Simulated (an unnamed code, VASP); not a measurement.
# Hf2B2O in VASP and in the unnamed code

```
CELL_PARAMETERS angstrom
3.46116 -3.17180 -0.00546
3.46116 3.17180 -0.00546
-1.48658 0.00000 2.86116
ATOMIC_POSITIONS crystal
Hf 0.77018 0.22982 0.50000
Hf 0.22982 0.77018 0.50000
B 0.63350 0.63350 0.13379
B 0.36650 0.36650 0.86621
O 0.00000 0.00000 0.00000
```

Alike in both runs: functional PBE; k mesh 8 × 8 × 14; occupations gaussian, width 0.1 eV; no spin polarisation.

The unnamed code relaxed the structure, and its values are those at the end. VASP's run is a single point on that final structure, the one shown.

|  | VASP | unnamed code |
| --- | --- | --- |
| version | VASP 6.6.1 | unnamed code |
| potentials or method | VASP PAW PBE potentials, release 64 (Hf_pv, B, O) | scalar-relativistic, plane waves, PAW |
| plane-wave cutoff (eV) | 520 | 420 |
| valence electrons in the cell | 32 | 64 |

|  | VASP | unnamed code | unnamed code less VASP |
| --- | --- | --- | --- |
| gap on the k mesh at the Fermi level (eV) | none | none | - |
| pressure (GPa) | -1.1 | 0.0 | +1.15 |
| rms of the force components (eV/Å) | 0.039 | 0.001 | -0.0381 |

A gap of «none» marks a metal or a gap that the smearing closes. The functional is the same, so the differences come from potentials, cutoffs and numerics. VASP's potentials hold 32 valence electrons a cell and the unnamed code's 64, so a difference there can come from the potentials and not from the codes.

Neither program's run includes spin-orbit coupling.

How long it took:

- unnamed code: 8.1 min of wall time on 1 thread of an AMD EPYC (Zen 3), started by `dft run input.yaml --threads 1 --pin off --max-ram 2560MiB --backend cpu --events-out ev --progress --plain --runs-dir out`.

Each run was timed once on a shared host, so it is rough. The unnamed code's time covers its whole relaxation, of 7 steps. The unnamed code was a development build.
